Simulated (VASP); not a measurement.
Runs of VASP 6.6.1 on P. The structure is that of space group Pm-3m (No. 221), or close to it. The cells are those of the table. This isn't the form of P at room conditions, which is orthorhombic.

```tsv
task	cell	gap on the mesh (eV)	pressure (GPa)
single point	a = 2.390 Å, 1 atom	none	(a)
single point	a = 2.331 Å, 1 atom	none	12.6
relaxation of cell and atoms	relaxed to 1e-06 GPa from a = 2.374 Å, 1 atom	none	0.0
relaxation of cell and atoms	relaxed to 12.5 GPa from a = 2.331 Å, 1 atom	none	12.5
```

Alike in all rows: level PBEsol+D3(BJ); potentials or basis VASP PAW PBE potentials, release 64 (P); no spin polarisation; k mesh 18 × 18 × 18; cutoff (eV) 500; smearing gaussian 0.1 eV.

Estimate the missing entries.

(a) 0.1.

Caveats: the PAW data sets were made with another functional, which shifts forces and pressure a little; an odd number of electrons without spin polarisation forces a metal; a magnetic or distorted state may lie lower; the cell is relaxed towards a set pressure, so the run minimises the enthalpy, not the energy (at least some runs); the cell stands under pressure (at least some runs).

A gap of «none» marks levels without a gap at the run's occupations.

Wall times: PBEsol+D3(BJ) single point (2 runs), 7.6 to 28 s each; PBEsol+D3(BJ) cell relaxation (2 runs), 22 to 33 s each. They ran on one MPI rank of Intel Xeon (Emerald Rapids) or Intel Xeon 8481C. Launch command: `mpirun -np 1 vasp_std > vasp.out`. Each time covers all that its run computed. The hosts were shared, so the times are rough.
